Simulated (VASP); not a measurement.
# Be3N2 (P6_3/mmc) in VASP: notebook

Be3N2 is run at these levels: LDA; tasks: single point.

Everything below comes from runs of VASP 6.6.1. Logs are shortened: lines on timing, memory, paths and dates and some standing lists are left out, and cuts for length are marked.

## 1. The cell of the first run

Symmetry: P6_3/mmc, No. 194, hexagonal system. Conventional cell: a = 2.842 Å, b = 2.842 Å, c = 9.747 Å, α = 90.00°, β = 90.00°, γ = 120.00°. Within 2.4 Å of Be (site symmetry 3m) lie 4 N at 1.67 to 1.81 Å and 6 Be at 2.24 to 2.34 Å. Within 2.2 Å of Be (site symmetry -6m2) lie 3 N at 1.64 Å. Within 2.5 Å of N (site symmetry -3m) lie 8 Be at 1.81 to 2.44 Å. N (site symmetry -6m2) has 5 Be at 1.64 to 1.67 Å within 2.2 Å.

## 2. Single point, LDA

The input, INCAR:

```
SYSTEM = Be3N2
ALGO     = Normal         ! electronic algorithm
EDIFF    = 1E-6           ! SCF threshold, eV
ENCUT    = 600            ! plane-wave cutoff, eV
GGA      = CA             ! functional
GGA_COMPAT= .FALSE.      
ISIF     = 2              ! what is computed and relaxed
ISMEAR   = 0              ! smearing method
LASPH    = .TRUE.         ! aspherical terms in the spheres
LCHARG   = .FALSE.        ! write CHGCAR
LREAL    = .FALSE.        ! projectors in reciprocal space
LWAVE    = .FALSE.        ! write WAVECAR
NBANDS   = 27             ! bands
NELM     = 120            ! most SCF steps
PREC     = Accurate       ! precision mode
SIGMA    = 0.1            ! smearing width, eV
```

The input, KPOINTS:

```
k-points
0
G
  9 9 2
  0 0 0
```

The input, POSCAR:

```
Be3N2
1.0
    2.8416792300      0.0000000000      0.0000000000
   -1.4208396100      2.4609664000      0.0000000000
    0.0000000000      0.0000000000      9.7468410100
Be N
6 4
Direct
    0.3333333300      0.6666666700      0.0784859700
    0.6666666700      0.3333333300      0.5784859700
    0.6666666700      0.3333333300      0.9215140300
    0.3333333300      0.6666666700      0.4215140300
    0.0000000000      0.0000000000      0.2500000000
    0.0000000000      0.0000000000      0.7500000000
    0.0000000000      0.0000000000      0.0000000000
    0.0000000000      0.0000000000      0.5000000000
    0.3333333300      0.6666666700      0.2500000000
    0.6666666700      0.3333333300      0.7500000000
```

Potentials or basis: VASP PAW LDA potentials, release 64 (Be, N).

Command:

```bash
cat potpaw_LDA.64/Be/POTCAR potpaw_LDA.64/N/POTCAR > POTCAR
mpirun -np 1 vasp_std > vasp.out
```

OUTCAR:

```text
SYSTEM = Be3N2
   EDIFF = 1E-6
   ENCUT = 600
   GGA = CA
   ISIF = 2
   ISMEAR = 0
   LASPH = .TRUE.
   LREAL = .FALSE.
   NELM = 120
   PREC = Accurate

 ion  position               nearest neighbor table
   1  0.333  0.667  0.078-   9 1.67   7 1.81   7 1.81   7 1.81   3 2.24   3 2.24   3 2.24   5 2.34
                             5 2.34   5 2.34
   2  0.667  0.333  0.578-  10 1.67   8 1.81   8 1.81   8 1.81   4 2.24   4 2.24   4 2.24   6 2.34
                             6 2.34   6 2.34
   3  0.667  0.333  0.922-  10 1.67   7 1.81   7 1.81   7 1.81   1 2.24   1 2.24   1 2.24   6 2.34
                             6 2.34   6 2.34
   4  0.333  0.667  0.422-   9 1.67   8 1.81   8 1.81   8 1.81   2 2.24   2 2.24   2 2.24   5 2.34
                             5 2.34   5 2.34
   5  0.000  0.000  0.250-   9 1.64   9 1.64   9 1.64   1 2.34   4 2.34   4 2.34   1 2.34   4 2.34
                             1 2.34
   6  0.000  0.000  0.750-  10 1.64  10 1.64  10 1.64   2 2.34   3 2.34   3 2.34   2 2.34   3 2.34
                             2 2.34
   7  0.000  0.000  0.000-   1 1.81   3 1.81   1 1.81   3 1.81   3 1.81   1 1.81
   8  0.000  0.000  0.500-   2 1.81   4 1.81   4 1.81   2 1.81   2 1.81   4 1.81
   9  0.333  0.667  0.250-   5 1.64   5 1.64   5 1.64   1 1.67   4 1.67
  10  0.667  0.333  0.750-   6 1.64   6 1.64   6 1.64   2 1.67   3 1.67

  LATTYP: Found a hexagonal cell.
 ALAT       =     2.8416792300
 C/A-ratio  =     3.4299582117

  Lattice vectors:

 A1 = (   2.8416792300,   0.0000000000,   0.0000000000)
 A2 = (  -1.4208396100,   2.4609664000,   0.0000000000)
 A3 = (   0.0000000000,   0.0000000000,   9.7468410100)

Analysis of symmetry for initial positions (statically):
=====================================================================
 Subroutine PRICEL returns:
 Original cell was already a primitive cell.

 Routine SETGRP: Setting up the symmetry group for a
 hexagonal supercell.

 Subroutine GETGRP returns: Found 24 space group operations
 (whereof 12 operations were pure point group operations)
 out of a pool of 24 trial point group operations.

The static configuration has the point symmetry D_3d.
 The point group associated with its full space group is D_6h.

Analysis of symmetry for dynamics (positions and initial velocities):
=====================================================================
 Subroutine PRICEL returns:
 Original cell was already a primitive cell.

 Routine SETGRP: Setting up the symmetry group for a
 hexagonal supercell.

 Subroutine GETGRP returns: Found 24 space group operations
 (whereof 12 operations were pure point group operations)
 out of a pool of 24 trial point group operations.

The dynamic configuration has the point symmetry D_3d.
 The point group associated with its full space group is D_6h.

 Subroutine INISYM returns: Found 24 space group operations
 (whereof 12 operations are pure point group operations),
 and found     1 'primitive' translations

----------------------------------------------------------------------------------------

                                     Primitive cell

  volume of cell :      68.1624

  direct lattice vectors                    reciprocal lattice vectors
     2.841679230  0.000000000  0.000000000     0.351904603  0.203172217  0.000000000
    -1.420839610  2.460966400  0.000000000     0.000000000  0.406344434  0.000000000
     0.000000000  0.000000000  9.746841010     0.000000000  0.000000000  0.102597344

  length of vectors
     2.841679230  2.841679225  9.746841010     0.406344434  0.406344434  0.102597344

  position of ions in fractional coordinates (direct lattice)
     0.333333330  0.666666670  0.078485970
     0.666666670  0.333333330  0.578485970
     0.666666670  0.333333330  0.921514030
     0.333333330  0.666666670  0.421514030
     0.000000000  0.000000000  0.250000000
     0.000000000  0.000000000  0.750000000
     0.000000000  0.000000000  0.000000000
     0.000000000  0.000000000  0.500000000
     0.333333330  0.666666670  0.250000000
     0.666666670  0.333333330  0.750000000

  ion indices of the primitive-cell ions
   primitive index   ion index
                 1           1
                 2           2
                 3           3
                 4           4
                 5           5
                 6           6
                 7           7
                 8           8
                 9           9
                10          10

----------------------------------------------------------------------------------------

 KPOINTS: k-points

Automatic generation of k-mesh.
 Grid dimensions read from file:
 generate k-points for:    9    9    2

 Generating k-lattice:

  Cartesian coordinates                     Fractional coordinates (reciprocal lattice)
     0.039100511  0.022574691  0.000000000     0.111111111  0.000000000  0.000000000
     0.000000000  0.045149382  0.000000000     0.000000000  0.111111111  0.000000000
     0.000000000  0.000000000  0.051298672     0.000000000  0.000000000  0.500000000

  Length of vectors
     0.045149382  0.045149382  0.051298672

  Shift w.r.t. Gamma in fractional coordinates (k-lattice)
     0.000000000  0.000000000  0.000000000

 Subroutine IBZKPT returns following result:
 ===========================================

 Found     24 irreducible k-points:

 Following reciprocal coordinates:
            Coordinates               Weight
  0.000000  0.000000  0.000000      1.000000
  0.111111  0.000000  0.000000      6.000000
  0.222222 -0.000000  0.000000      6.000000
  0.333333 -0.000000  0.000000      6.000000
  0.444444 -0.000000  0.000000      6.000000
  0.111111  0.111111  0.000000      6.000000
[... 16 lines left out ...]
  0.333333  0.222222  0.500000     12.000000
  0.333333  0.333333  0.500000      2.000000
   k-points           NKPTS =     24   k-points in BZ     NKDIM =     24   number of bands    NBANDS=     27
   number of dos      NEDOS =    301   number of ions     NIONS =     10
   total plane-waves  NPLWV =  46080
   dimension x,y,z NGX =    24 NGY =   24 NGZ =   80
   dimension x,y,z NGXF=    48 NGYF=   48 NGZF=  160
   ions per type =               6   4
   NGX,Y,Z   is equivalent  to a cutoff of  14.04, 14.04, 13.65 a.u.
   NGXF,Y,Z  is equivalent  to a cutoff of  28.08, 28.08, 27.29 a.u.
 SYSTEM =  Be3N2
   PREC   = accura    normal or accurate (medium, high low for compatibility)
   ISTART =      0    job   : 0-new  1-cont  2-samecut
   ICHARG =      2    charge: 1-file 2-atom 10-const
   ISPIN  =      1    spin polarized calculation?
   LNONCOLLINEAR =      F non collinear calculations
   LSORBIT =      F    spin-orbit coupling
   LASPH  =      T    aspherical Exc in radial PAW
   ENCUT  =  600.0 eV  44.10 Ry    6.64 a.u.   5.68  5.68 19.47*2*pi/ulx,y,z
   NELM   =    120;   NELMIN=  2; NELMDL= -5     # of ELM steps
   EDIFF  = 0.1E-05   stopping-criterion for ELM
   LREAL  =      F    real-space projection
   EDIFFG = 0.1E-04   stopping-criterion for IOM
   NSW    =      0    number of steps for IOM
   IBRION =     -1    ionic relax: 0-MD 1-quasi-New 2-CG
   NFREE  =      0    steps in history (QN), initial steepest desc. (CG)
   ISIF   =      2    stress and relaxation
   ISYM   =      2    0-nonsym 1-usesym 2-fastsym
   POTIM  = 0.5000    time-step for ionic-motion
   TEBEG  =    0.0;   TEEND  =   0.0 temperature during run
   PSTRESS=    0.0 pullay stress
   NELECT =      32.0000    total number of electrons
   NUPDOWN=      -1.0000    fix difference up-down
   EMIN   =  10.00;   EMAX   =-10.00  energy-range for DOS
   EFERMI =   0.00;   METHOD = LEGACY
   ISMEAR =     0;   SIGMA  =   0.10  broadening in eV -4-tet -1-fermi 0-gaus
   EFERMI_NEDOS =   21; number of points for ismear=-14 and -15
   IALGO  =     38    algorithm
   IMIX   =      4    mixing-type and parameters
     AMIX     =   0.40;   BMIX     =  1.00
     AMIX_MAG =   1.60;   BMIX_MAG =  1.00
  volume/ion in A,a.u.               =       6.82        46.00
  Fermi-wavevector in a.u.,A,eV,Ry     =   1.272360  2.404411 22.026466  1.618900
  Thomas-Fermi vector in A             =   2.405243
   LORBIT       =      0    0 simple, 1 ext, 2 COOP (PROOUT), +10 PAW based schemes
   GGA     = CA    functional components
   LHFCALC =     F    Hartree Fock is set to
   AEXX    =    0.0000 exact exchange contribution
   IVDW    =     0    specifies the selected vdW correction
   LEPSILON=     F    determine dielectric tensor
   LRPA    =     F    only Hartree local field effects (RPA)
 non-spin polarized calculation
 Gauss-broadening in eV      SIGMA  =   0.10
  energy-cutoff  :      600.00
  volume of cell :       68.16
 maximum number of plane-waves:      2295
 NGX is ok and might be reduce to    24

 number of electron      32.0000000 magnetization

 Free energy of the ion-electron system (eV)
  ---------------------------------------------------
  ext. energy  EPLUGINS =         0.00000000
  ---------------------------------------------------
  free energy    TOTEN  =       -73.59157683 eV

  energy without entropy =      -73.59157683  energy(sigma->0) =      -73.59157683

 E-fermi :   6.0669     XC(G=0): -11.5783

 val. band max:        5.6423335680   @ k =   0.0000   0.0000   0.0000
 cond. band min:       9.0577135015   @ k =   0.4444  -0.0000   0.0000
 fundamental gap:      3.4153799335
 Fermi energy:         6.0668569054

 k-point     1 :       0.0000    0.0000    0.0000
  band No.  band energies     occupation
      1     -10.5411      2.00000
      2     -10.0160      2.00000
      3      -9.3155      2.00000
      4      -8.3822      2.00000
      5      -1.9602      2.00000
      6       0.3454      2.00000
[... 19 lines left out ...]
     26      16.7839      0.00000
     27      17.3384      0.00000
[... 661 lines left out ...]
 k-point    24 :       0.3333    0.3333    0.5000
  band No.  band energies     occupation
      1      -7.6915      2.00000
      2      -7.6915      2.00000
      3      -7.4987      2.00000
      4      -7.4987      2.00000
      5      -0.9058      2.00000
      6      -0.9058      2.00000
[... 19 lines left out ...]
     26      18.4388      0.00000
     27      18.6068      0.00000

------------------------ aborting loop because EDIFF is reached ----------------------------------------

  FORCE on cell =-STRESS in cart. coord.  units (eV):
  Direction    XX          YY          ZZ          XY          YZ          ZX
  --------------------------------------------------------------------------------------
  -------------------------------------------------------------------------------------
  Total       -3.0530775     -3.0530775     -3.1235222     -0.0000000     -0.0000000      0.0000000
  in kB      -71.7635299    -71.7635298    -73.4193544     -0.0000001     -0.0000000      0.0000000
  external PRESSURE =     -72.3154713 kB  Pullay stress =       0.0000000 kB

 VOLUME and BASIS-vectors are now :
 -----------------------------------------------------------------------------
  energy-cutoff  :      600.00
  volume of cell :       68.16
      direct lattice vectors                 reciprocal lattice vectors
     2.841679230  0.000000000  0.000000000     0.351904603  0.203172217  0.000000000
    -1.420839610  2.460966400  0.000000000     0.000000000  0.406344434  0.000000000
     0.000000000  0.000000000  9.746841010     0.000000000  0.000000000  0.102597344

 POSITION                                       TOTAL-FORCE (eV/Angst)
 -----------------------------------------------------------------------------------
     -0.00000      1.64064      0.76499        -0.000000      0.000000     -0.040214
      1.42084      0.82032      5.63841        -0.000000     -0.000000     -0.040214
      1.42084      0.82032      8.98185        -0.000000     -0.000000      0.040214
     -0.00000      1.64064      4.10843        -0.000000      0.000000      0.040214
      0.00000      0.00000      2.43671        -0.000000      0.000000     -0.000000
      0.00000      0.00000      7.31013        -0.000000     -0.000000     -0.000000
      0.00000      0.00000      0.00000        -0.000000      0.000000     -0.000000
      0.00000      0.00000      4.87342        -0.000000      0.000000     -0.000000
     -0.00000      1.64064      2.43671         0.000000      0.000000     -0.000000
      1.42084      0.82032      7.31013         0.000000      0.000000     -0.000000
 -----------------------------------------------------------------------------------
    total drift:                                0.000000     -0.000000      0.000000

  FREE ENERGIE OF THE ION-ELECTRON SYSTEM (eV)
  ---------------------------------------------------
  free  energy   TOTEN  =       -73.5915768343 eV

  energy  without entropy=      -73.5915768343  energy(sigma->0) =      -73.59157683
```

It took 43 s on 1 thread of Intel Xeon 8481C, shared host; peak memory 0.18 GiB.

What came out:

| Property | Result |
| --- | --- |
| Free energy | -73.5916 eV |
| Pressure | -7.2 GPa |
| Largest force | 0.040 eV/Å |
| Band gap on the k mesh | 3.42 eV (least direct gap 4.71 eV) |

Forces on the atoms (eV/Å):
```
Be   0.000  0.000 -0.040
Be   0.000  0.000 -0.040
Be   0.000  0.000  0.040
Be   0.000  0.000  0.040
Be   0.000  0.000  0.000
Be   0.000  0.000  0.000
N    0.000  0.000  0.000
N    0.000  0.000  0.000
N    0.000  0.000  0.000
N    0.000  0.000  0.000
```

Caveat: the cell stands under tension. A k mesh can miss the band edges.

## 3. Single point, LDA

This run uses another cell than the first one, of 6.58 Å³/atom.

The input, INCAR:

```
PREC     = Accurate       # precision mode
ENCUT    = 600            # plane-wave cutoff, eV
EDIFF    = 1E-6           # SCF threshold, eV
ISMEAR   = 0              # smearing method
SIGMA    = 0.02           # smearing width, eV
LREAL    = False          # projectors in reciprocal space
LASPH    = True           # aspherical terms in the spheres
NELM     = 120            # most SCF steps
ALGO     = Normal         # electronic algorithm
ISIF     = 2              # what is computed and relaxed
LWAVE    = False          # write WAVECAR
LCHARG   = True           # write CHGCAR
GGA      = CA             # functional
LELF     = True           # ELF
LVHAR    = True         
NBANDS   = 27             # bands
GGA_COMPAT= False
```

The input, KPOINTS:

```
Automatic mesh
0
Gamma
  9 9 4
```

The input, POSCAR:

```
Be3N2
1.0
    2.8111349781     -0.0000000029      0.0000000000
   -1.4055674866      2.4345143059      0.0000000000
    0.0000000000      0.0000000000      9.6113017570
Be N
6 4
Direct
    0.3333333333      0.6666666667      0.0780890342
    0.6666666667      0.3333333333      0.5780890342
    0.6666666667      0.3333333333      0.9219109658
    0.3333333333      0.6666666667      0.4219109658
    0.0000000000      0.0000000000      0.2500000000
    0.0000000000      0.0000000000      0.7500000000
    0.0000000000      0.0000000000      0.0000000000
    0.0000000000      0.0000000000      0.5000000000
    0.3333333333      0.6666666667      0.2500000000
    0.6666666667      0.3333333333      0.7500000000
```

Potentials or basis: VASP PAW LDA potentials, release 64 (Be, N).

Command:

```bash
cat potpaw_LDA.64/Be/POTCAR potpaw_LDA.64/N/POTCAR > POTCAR
mpirun -np 1 vasp_std > vasp.out
```

Run time: 64 s. Hardware: 1 thread of Intel Xeon 8481C, shared host; peak memory 0.2 GiB.

It converged, with:

- Free energy: -73.6423 eV
- Pressure: 0.4 GPa
- Largest force: 0.011 eV/Å
- Band gap on the k mesh: 3.49 eV (least direct gap 4.80 eV)

Forces in eV/Å, atoms in the order of the input:
```
Be   0.000  0.000  0.011
Be   0.000  0.000  0.011
Be   0.000  0.000 -0.011
Be   0.000  0.000 -0.011
Be   0.000  0.000  0.000
Be   0.000  0.000  0.000
N    0.000  0.000  0.000
N    0.000  0.000  0.000
N    0.000  0.000  0.000
N    0.000  0.000  0.000
```

Stress tensor (GPa, compression positive):
```
0.44 0.00 0.00
0.00 0.44 0.00
0.00 0.00 0.35
```

Levels at points of the mesh, in eV from the valence-band top:
| k point | band 14 | band 15 | band 16 | band 17 | band 18 | band 19 |
| --- | --- | --- | --- | --- | --- | --- |
| (0.00, 0.00, 0.00) | -0.38 | 0.00 | 0.00 | 6.63 | 7.48 | 7.94 |
| (0.00, 0.00, 0.50) | -0.20 | -0.20 | -0.20 | 7.22 | 7.22 | 8.30 |
